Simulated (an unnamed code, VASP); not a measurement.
## Two plane-wave programs on HfB2

File POSCAR:

```
HfB2
1.0
    3.1132700000      0.0117400000      0.0271500000
   -1.5464600000      2.7531700000     -0.0135300000
    0.0300800000      0.0000600000      3.4456400000
Hf B
1 2
Direct
    0.0136900000      0.0382300000      0.0214300000
    0.3287500000      0.6857600000      0.4970000000
    0.6644900000      0.3069900000      0.4705400000
```

File INCAR.step1:

```
SYSTEM = HfB2
  PREC = Accurate
  ENCUT = 520
  ISMEAR = -1
  SIGMA = 0.1
  LREAL = .False.
  LASPH = .True.
  NELM = 80
  NBANDS = 15
  GGA = PE
  ALGO = Normal
  EDIFF = 1E-4
  LWAVE = .True.
  LCHARG = .False.
```

Contents of INCAR.step2:

```
SYSTEM = HfB2
  PREC = Accurate
  ENCUT = 520
  EDIFF = 1E-6
  ISMEAR = -1
  SIGMA = 0.1
  LREAL = .False.
  LASPH = .True.
  NELM = 80
  ALGO = Normal
  ISIF = 2
  LWAVE = .False.
  LCHARG = .True.
  METAGGA = R2SCAN
  LMIXTAU = .True.
  LELF = .True.
  LVHAR = .True.
  NBANDS = 15
  ISTART = 1
```

The input KPOINTS:

```
Automatic mesh
0
Gamma
  7 7 6
  0 0 0
```

Input for the unnamed code:

```yaml
crystal:
  lattice:
    - [3.11327, 0.01174, 0.02715]
    - [-1.54646, 2.75317, -0.01353]
    - [0.03008, 6.0e-05, 3.44564]
  atoms:
    - { symbol: Hf, position: [0.01369, 0.03823, 0.02143] }
    - { symbol: B, position: [0.32875, 0.68576, 0.497] }
    - { symbol: B, position: [0.66449, 0.30699, 0.47054] }
basis:
  ecutwfc: 650.0
  xc_grid: 2
kpoints:
  mp_grid:
    grid: [7, 7, 6]
hamiltonian:
  xc: r2scan
scf:
  convergence:
    dr2_threshold: 1.0e-09
  occupations:
    method: fermi_dirac
    width: 0.1
output:
  forces: true
  stress: true
```

Alike in both runs: task single point; functional r2SCAN; k mesh 7 × 7 × 6; occupations fermi-dirac, width 0.1 eV; no spin polarisation.

|  | VASP | unnamed code |
| --- | --- | --- |
| version | VASP 6.6.1 | unnamed code |
| potentials or method | VASP PAW PBE potentials, release 64 (Hf_pv, B), cutoff 520 eV | plane waves, PAW |
| valence electrons in the cell | 16 | 32 |

VASP gave:

| Item | Value |
| --- | --- |
| pressure (GPa) | 4.9 |
| traceless stress, the component that is largest in VASP (GPa) | -9.45 |
| rms of the force components (eV/Å) | 1.466 |

**Question.** Which values does the unnamed code return?

**Answer.** Pressure (GPa): 5.3; traceless stress, the component that is largest in VASP (GPa): -9.38; rms of the force components (eV/Å): 1.460.

VASP's potentials were made for PBE, not for r2SCAN. Atom by atom the forces differ by 0.009 eV/Å (rms over components). The functional is the same, so the differences come from potentials, cutoffs and numerics. VASP's potentials hold 16 valence electrons a cell and the unnamed code's 32, so a difference there can come from the potentials and not from the codes. The unnamed code's warnings: stress scf threshold loose.

Spin-orbit coupling is off throughout.
